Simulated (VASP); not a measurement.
A run of VASP 6.6.1 is set up as follows.

File INCAR:

```
ALGO     = Normal         # electronic algorithm
EDIFF    = 1E-7           # SCF threshold, eV
ENCUT    = 520            # plane-wave cutoff, eV
GGA      = PE             # functional
ISIF     = 2              # what is computed and relaxed
ISMEAR   = 0              # smearing method
LASPH    = T              # aspherical terms in the spheres
LCHARG   = F              # write CHGCAR
LREAL    = F              # projectors in reciprocal space
LWAVE    = F              # write WAVECAR
NBANDS   = 30             # bands
NELM     = 100            # most SCF steps
PREC     = Accurate       # precision mode
SIGMA    = 0.1            # smearing width, eV
```

File KPOINTS:

```
k-points
0
Gamma
  12 6 6
```

File POSCAR:

```
BeBiC
1.0
    3.0535152650      0.0000000000      0.0000000000
    0.0000000000      6.4680570963      0.0000000000
    0.0000000000      0.0000000000      8.1641564134
Be Bi C
2 2 2
Direct
    0.0000000000      0.0000000000      0.1957259819
    0.0000000000      0.0000000000      0.8042740181
    0.5000000000      0.0000000000      0.5000000000
    0.5000000000      0.5000000000      0.5000000000
    0.5000000000      0.0000000000      0.0797825567
    0.5000000000      0.0000000000      0.9202174433
```

Potentials or basis: VASP PAW PBE potentials, release 64 (Be, Bi_d, C).

Run with:

```bash
$ cat potpaw_PBE.64/Be/POTCAR potpaw_PBE.64/Bi_d/POTCAR potpaw_PBE.64/C/POTCAR > POTCAR
$ mpirun -np 1 vasp_std > vasp.out
```

(1) Predict the largest force.

(2) Estimate the band gap on the k mesh.

(3) What does it give for the pressure?

## Answers

(1) 0.074 eV/Å.

(2) zero (bands 21 and 22 overlap by 1.56 eV).

(3) 0.0 GPa.

Caveat: spin-orbit coupling is left out, which moves the levels of the heavy elements.

Time and hardware: the PBE single point behind this (6 atoms in its input) took 4.5 min of wall time on one MPI rank of Intel Xeon 6975P-C (Granite Rapids). The host was shared, so the time is rough.
